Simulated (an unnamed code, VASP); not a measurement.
## Two plane-wave programs on CdH2O2

```
Cd H O
1.0
     3.59572    0.00000    0.00000
    -1.79785    3.11397    0.00000
     0.00000    0.00000    4.74888
Cd H O
1 2 2
Cartesian
  0.0000 0.0000 0.0000
  1.7979 1.0380 2.6164
  0.0000 2.0760 2.1324
  1.7979 1.0380 3.6062
  0.0000 2.0760 1.1427
```

Alike in both runs: task single point; functional PBEsol; k mesh 6 × 6 × 4; no spin polarisation.

|  | VASP | unnamed code |
| --- | --- | --- |
| version | VASP 6.6.1 | unnamed code |
| potentials or method | VASP PAW PBE potentials, release 64 (Cd_sv_GW, H, O), cutoff 700 eV | plane waves, PAW |
| occupations | gaussian, width 0.01 eV | fixed |
| valence electrons in the cell | 34 | 34 |

|  | VASP | unnamed code | unnamed code less VASP |
| --- | --- | --- | --- |
| pressure (GPa) | -7.2 | -7.1 | +0.05 |
| traceless stress, the component that is largest in VASP (GPa) | -0.69 | -1.17 | -0.486 |

VASP's potentials were made for PBE, not for PBEsol. The unnamed code's warnings: structure snapped to symmetry.

How long it took:

- unnamed code: 1.1 s of wall time on 1 thread of an Intel Xeon at 2.3 GHz.

Each run was timed once on a shared host, so it is rough. A run may also have computed things that aren't shown. The unnamed code was a development build. These times show the scale of the cost.
